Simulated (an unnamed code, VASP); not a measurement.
## Two plane-wave programs on Gd2YN3

```
Y Gd N
1.0
     3.50726    0.00000    0.00000
    -1.75363    3.03737    0.00000
     0.00000    0.00000    8.59508
Y Gd N
1 2 3
Direct
  0.00000 0.00000 0.00000
  0.33333 0.66667 0.33228
  0.66667 0.33333 0.66772
  0.66667 0.33333 0.16436
  0.33333 0.66667 0.83564
  0.00000 0.00000 0.50000
```

Alike in both runs: functional PBE; k mesh 4 × 4 × 2; occupations gaussian, width 0.15 eV; collinear spin.

The unnamed code relaxed the structure, and its values are those at the end. VASP's run is a single point on that final structure, the one shown.

|  | VASP | unnamed code |
| --- | --- | --- |
| version | VASP 6.6.1 | unnamed code |
| potentials or method | VASP PAW PBE potentials, release 64 (Y_sv, Gd, N) | scalar-relativistic, plane waves, PAW |
| plane-wave cutoff (eV) | 800 | 420 |
| valence electrons in the cell | 62 | 62 |

```csv
,VASP,unnamed code,unnamed code less VASP
gap on the k mesh at the Fermi level (eV),none,none,-
pressure (GPa),-0.1,-0.1,-0.05
rms of the force components (eV/Å),0.023,0.021,-0.0022
net moment per atom (μB),2.33,2.33,0.000
size of the moment on the site where the two differ most (μB),6.80,6.85,+0.057
```

Site moments also hang on the region over which each program counts them. A gap of «none» marks a metal or a gap that the smearing closes.

The k mesh is coarse, so the values compare programs but aren't converged. Neither program's run includes spin-orbit coupling.

Cost of the runs:

|  | unnamed code | VASP |
| --- | --- | --- |
| wall time | 31 s | not given |
| run on | 1 thread | 4 cores (one MPI rank each) |
| processor | Intel Xeon Platinum 8259CL (Skylake/Cascade Lake) | Intel Xeon 6975P-C (Granite Rapids) |
| launch command | `dft run input.yaml --threads 1 --pin off --max-ram 2560MiB --backend cpu --events-out ev --progress --plain --runs-dir out` | `mpirun -np 4 vasp_std > vasp.out` |

Each time is that of a single run on a host shared with other jobs, which can slow it. The unnamed code's time covers its whole relaxation, of 4 steps. The unnamed code was a development build.
